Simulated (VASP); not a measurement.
# Ba3Mn (Pm-3m) in VASP: single point with PBE

Aim: the single point of Ba3Mn with PBE.

All numbers are computed with VASP 6.6.1; they aren't measurements. Logs are shortened: lines on timing, memory, paths and dates and some standing lists are left out, and cuts for length are marked.

**1. The cell of the first run**

The structure is cubic, space group Pm-3m (No. 221). Conventional cell: a = 5.686 Å, b = 5.686 Å, c = 5.686 Å, α = 90.00°, β = 90.00°, γ = 90.00°. Within 5.3 Å of Ba (site symmetry 4/mmm) lie 8 Ba at 4.02 Å and 4 Mn at 4.02 Å. Within 5.3 Å of Mn (site symmetry m-3m) lie 12 Ba at 4.02 Å.

**2. Single point, PBE, collinear spin**

Input file INCAR:

```
ALGO = Normal
EDIFF = 1E-6
ENCUT = 520
GGA = PE
ISIF = 2
ISMEAR = 0
ISPIN = 2
LASPH = True
LCHARG = True
LELF = True
LMAXMIX = 4
LORBIT = 11
LREAL = False
LVHAR = True
LWAVE = False
MAGMOM = -0.17 -0.17 -0.17 5.03
NBANDS = 34
NELM = 150
PREC = Accurate
SIGMA = 0.1
```

Input file KPOINTS:

```
k-points
0
Gamma
  8 8 8
```

Input file POSCAR:

```
Ba3Mn
1.0
    5.6855210441      0.0000000000      0.0000000000
    0.0000000000      5.6855210441      0.0000000000
    0.0000000000      0.0000000000      5.6855210441
Ba Mn
3 1
Direct
    0.0000000000      0.5000000000      0.5000000000
    0.5000000000      0.0000000000      0.5000000000
    0.5000000000      0.5000000000      0.0000000000
    0.0000000000      0.0000000000      0.0000000000
```

Potentials or basis: VASP PAW PBE potentials, release 64 (Ba_sv, Mn_pv).

Launch:

```sh
$ cat potpaw_PBE.64/Ba_sv/POTCAR potpaw_PBE.64/Mn_pv/POTCAR > POTCAR
$ mpirun -np 1 vasp_std > vasp.out
```

OUTCAR:

```text
EDIFF = 1E-6
   ENCUT = 520
   GGA = PE
   ISIF = 2
   ISMEAR = 0
   ISPIN = 2
   LASPH = True
   LORBIT = 11
   LREAL = False
   NELM = 150
   PREC = Accurate

 ion  position               nearest neighbor table
   1  0.000  0.500  0.500-   2 4.02   3 4.02   3 4.02   2 4.02   2 4.02   3 4.02   3 4.02   2 4.02

   2  0.500  0.000  0.500-   1 4.02   3 4.02   3 4.02   1 4.02   3 4.02   3 4.02   1 4.02   1 4.02

   3  0.500  0.500  0.000-   1 4.02   2 4.02   1 4.02   2 4.02   2 4.02   2 4.02   1 4.02   1 4.02

   4  0.000  0.000  0.000-

  LATTYP: Found a simple cubic cell.
 ALAT       =     5.6855210441

  Lattice vectors:

 A1 = (   5.6855210441,   0.0000000000,   0.0000000000)
 A2 = (   0.0000000000,   5.6855210441,   0.0000000000)
 A3 = (   0.0000000000,   0.0000000000,   5.6855210441)

Analysis of symmetry for initial positions (statically):
=====================================================================
 Subroutine PRICEL returns:
 Original cell was already a primitive cell.

 Routine SETGRP: Setting up the symmetry group for a
 simple cubic supercell.

 Subroutine GETGRP returns: Found 48 space group operations
 (whereof 48 operations were pure point group operations)
 out of a pool of 48 trial point group operations.

The static configuration has the point symmetry O_h .

Analysis of symmetry for dynamics (positions and initial velocities):
=====================================================================
 Subroutine PRICEL returns:
 Original cell was already a primitive cell.

 Routine SETGRP: Setting up the symmetry group for a
 simple cubic supercell.

 Subroutine GETGRP returns: Found 48 space group operations
 (whereof 48 operations were pure point group operations)
 out of a pool of 48 trial point group operations.

The dynamic configuration has the point symmetry O_h .

Analysis of structural, dynamic, and magnetic symmetry:
=====================================================================
 Subroutine PRICEL returns:
 Original cell was already a primitive cell.

 Routine SETGRP: Setting up the symmetry group for a
 simple cubic supercell.

 Subroutine GETGRP returns: Found 48 space group operations
 (whereof 48 operations were pure point group operations)
 out of a pool of 48 trial point group operations.

The overall configuration has the point symmetry O_h .
[... 126 lines left out ...]
  Thomas-Fermi vector in A             =   2.141662
   LORBIT       =     11    0 simple, 1 ext, 2 COOP (PROOUT), +10 PAW based schemes
   GGA     = PE    functional components
   LHFCALC =     F    Hartree Fock is set to
   AEXX    =    0.0000 exact exchange contribution
   IVDW    =     0    specifies the selected vdW correction
   LEPSILON=     F    determine dielectric tensor
   LRPA    =     F    only Hartree local field effects (RPA)
 spin polarized calculation
 Gauss-broadening in eV      SIGMA  =   0.10
  energy-cutoff  :      520.00
  volume of cell :      183.79
 maximum number of plane-waves:      4977
   NGX = 21   NGY = 21   NGZ = 21

 number of electron      43.0000022 magnetization       3.6247113

 Free energy of the ion-electron system (eV)
  ---------------------------------------------------
  ext. energy  EPLUGINS =         0.00000000
  ---------------------------------------------------
  free energy    TOTEN  =       -12.78261517 eV

  energy without entropy =      -12.74569727  energy(sigma->0) =      -12.76415622

 E-fermi :   2.4377     XC(G=0):  -8.1959

 val. band max:        2.4355659928   @ k =   0.3750   0.3750   0.3750
 cond. band min:       2.4457700973   @ k =   0.3750   0.2500   0.0000
 fundamental gap:      0.0102041045
 Fermi energy:         2.4377247950

 spin component 1

 k-point     1 :       0.0000    0.0000    0.0000
  band No.  band energies     occupation
      1     -48.2620      1.00000
      2     -48.2620      1.00000
      3     -48.2620      1.00000
      4     -26.1883      1.00000
      5     -26.0431      1.00000
      6     -26.0431      1.00000
[... 853 lines left out ...]
     32       5.3793      0.00000
     33       5.5467      0.00000

 [... further k-points ...]

 spin component 2

 k-point     1 :       0.0000    0.0000    0.0000
  band No.  band energies     occupation
      1     -43.8628      1.00000
      2     -43.8628      1.00000
      3     -43.8628      1.00000
      4     -26.2457      1.00000
      5     -26.0967      1.00000
      6     -26.0967      1.00000
[... 853 lines left out ...]
     32       5.3525      0.00000
     33       5.4776      0.00000

 [... further k-points ...]

 [bands above 33 left out]

------------------------ aborting loop because EDIFF is reached ----------------------------------------

  FORCE on cell =-STRESS in cart. coord.  units (eV):
  Direction    XX          YY          ZZ          XY          YZ          ZX
  --------------------------------------------------------------------------------------
  -------------------------------------------------------------------------------------
  Total        0.2395415      0.2395415      0.2395415      0.0000000     -0.0000000     -0.0000000
  in kB        2.0882408      2.0882408      2.0882408      0.0000000     -0.0000000     -0.0000000
  external PRESSURE =       2.0882408 kB  Pullay stress =       0.0000000 kB

 VOLUME and BASIS-vectors are now :
 -----------------------------------------------------------------------------
  energy-cutoff  :      520.00
  volume of cell :      183.79
      direct lattice vectors                 reciprocal lattice vectors
     5.685521044  0.000000000  0.000000000     0.175885375  0.000000000  0.000000000
     0.000000000  5.685521044  0.000000000     0.000000000  0.175885375  0.000000000
     0.000000000  0.000000000  5.685521044     0.000000000  0.000000000  0.175885375

 POSITION                                       TOTAL-FORCE (eV/Angst)
 -----------------------------------------------------------------------------------
      0.00000      2.84276      2.84276         0.000000      0.000000      0.000000
      2.84276      0.00000      2.84276         0.000000      0.000000      0.000000
      2.84276      2.84276      0.00000         0.000000      0.000000      0.000000
      0.00000      0.00000      0.00000         0.000000      0.000000      0.000000
 -----------------------------------------------------------------------------------
    total drift:                               -0.000000     -0.000000     -0.000000

  FREE ENERGIE OF THE ION-ELECTRON SYSTEM (eV)
  ---------------------------------------------------
  free  energy   TOTEN  =       -12.7826151688 eV

  energy  without entropy=      -12.7456972700  energy(sigma->0) =      -12.76415622

 total charge

# of ion       s       p       d       tot
------------------------------------------
    1        2.065   5.535   0.365   7.965
    2        2.065   5.535   0.365   7.965
    3        2.065   5.535   0.365   7.965
    4        0.338   6.078   4.845  11.262
--------------------------------------------------
tot          6.533  22.684   5.940  35.156

 magnetization (x)

# of ion       s       p       d       tot
------------------------------------------
    1       -0.010   0.001  -0.097  -0.107
    2       -0.010   0.001  -0.097  -0.107
    3       -0.010   0.001  -0.097  -0.107
    4        0.062   0.026   4.106   4.194
--------------------------------------------------
tot          0.032   0.028   3.814   3.874
```

It took 9.2 min on 1 thread of AMD EPYC (Zen 3), shared host; peak memory 0.49 GiB.

What came out:

```
Free energy                                           : -12.7826 eV
Pressure                                              : 0.2 GPa
Net moment                                            : 3.62 μB per cell
Site moments                                          : Ba -0.11; Mn +4.19 μB
Valence electrons inside the program's atomic spheres : Ba 7.96; Mn 11.26
```

Caveat: spin-orbit coupling is left out, which moves the levels of the heavy elements.
